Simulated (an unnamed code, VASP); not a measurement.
## Two plane-wave programs on C

The input INCAR:

```
ALGO = Normal ; EDIFF = 1E-7
ENCUT = 520 ; GGA = CA
ISIF = 2 ; ISMEAR = 0
LASPH = True ; LCHARG = True
LELF = True ; LREAL = False
LVHAR = True ; LWAVE = False
NBANDS = 11 ; NELM = 80
PREC = Accurate ; SIGMA = 0.05
```

File KPOINTS:

```
k-points
0
Gamma
  12 12 12
```

The input POSCAR:

```
C
1.0
    0.0000000000      1.8232640915      1.6960002579
    1.8232640915      0.0000000000      1.6960002579
    1.8232640915      1.8232640915      0.0000000000
C
2
Direct
    0.5000000000      0.5000000000      0.5000000000
    0.7500000000      0.7500000000      0.7500000000
```

Input for the unnamed code:

```yaml
crystal:
  lattice:
    - [0.0, 1.8232640915, 1.6960002579]
    - [1.8232640915, 0.0, 1.6960002579]
    - [1.8232640915, 1.8232640915, 0.0]
  atoms:
    - { symbol: C, position: [0.5, 0.5, 0.5] }
    - { symbol: C, position: [0.75, 0.75, 0.75] }
basis:
  ecutwfc: 520.0
kpoints:
  mp_grid: { grid: [12, 12, 12] }
hamiltonian:
  xc: lda
  pseudopotentials: { kind: paw, paw: { folder: soft_1 } }
scf:
  occupations: { method: gaussian, width: 0.05 }
output:
  forces: true
  stress: true
  eigenvalues: true
```

Alike in both runs: task single point; functional LDA; k mesh 12 × 12 × 12; occupations gaussian, width 0.05 eV; no spin polarisation.

|  | VASP | unnamed code |
| --- | --- | --- |
| version | VASP 6.6.1 | unnamed code |
| potentials or method | VASP PAW LDA potentials, release 64 (C), cutoff 520 eV | scalar-relativistic, plane waves, PAW |
| valence electrons in the cell | 8 | 8 |

|  | VASP | unnamed code | unnamed code less VASP |
| --- | --- | --- | --- |
| gap on the k mesh at the Fermi level (eV) | 2.36 | 2.37 | +0.009 |
| least direct gap on the mesh (eV) | 4.35 | 4.35 | -0.002 |
| pressure (GPa) | -9.0 | -10.6 | -1.56 |
| traceless stress, the component that is largest in VASP (GPa) | 41.52 | 41.59 | +0.072 |

LDA's correlation is that of Perdew and Zunger in VASP and of Perdew and Wang (1992) in the unnamed code.

Time and hardware:

|  | unnamed code | VASP |
| --- | --- | --- |
| wall time | 1.1 s | not given |
| run on | 1 thread | 1 core |
| processor | Arm Neoverse V2 | Intel Xeon 6975P-C |
| launch command | `dft run input.yaml --threads 1 --pin off --max-ram 2048MiB --backend cpu --events-out ev --progress --plain --runs-dir out` | `mpirun -np 1 vasp_std > vasp.out` |

Each time is that of a single run on a shared host, so it is rough. A time includes anything else that the run computed. The unnamed code was a development build. These times show the scale of the cost.
